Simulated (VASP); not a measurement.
Here is a VASP 6.6.1 calculation.

Contents of INCAR:

```
SYSTEM = ZnS
ALGO = Normal ; EDIFF = 1E-8
ENCUT = 400 ; GGA = PS
GGA_COMPAT = .False. ; ISIF = 2
ISMEAR = -1 ; LASPH = .True.
LCHARG = .False. ; LEFG = .True.
LREAL = .False. ; LWAVE = .False.
NBANDS = 16 ; NELM = 120
PREC = Accurate ; SIGMA = 0.01
```

Contents of KPOINTS:

```
k-points
0
Gamma
  8 8 8
  0 0 0
```

The input POSCAR:

```
ZnS
1.0
    0.0000000000      2.6505570000      2.7046500000
    2.6505570000      0.0000000000      2.7046500000
    2.6505570000      2.6505570000      0.0000000000
Zn S
1 1
Direct
    0.0000000000      0.0000000000      0.0000000000
    0.7500000000      0.7500000000      0.7500000000
```

Potentials or basis: VASP PAW PBE potentials, release 64 (Zn, S).

The run is started by

```console
$ cat potpaw_PBE.64/Zn/POTCAR potpaw_PBE.64/S/POTCAR > POTCAR
$ mpirun -np 1 vasp_std > vasp.out
```

(1) What does it give for the pressure?

(2) What does it give for the band gap on the k mesh?

## Answers

(1) 0.8 GPa.

(2) 2.11 eV.

Caveat: the cell differs from its parent crystal (equal xx and yy strain of -2 %); without QUAD_EFG the Cq values of the log hold for a quadrupole moment of 1 mb, not for the nuclei; the PAW data sets were made with another functional, which shifts forces and pressure a little.

Timing: the VASP run behind this (2 atoms in its input) needed 55 s on one MPI rank of Intel Xeon 8259CL. The host was shared with other jobs, which can slow a run.
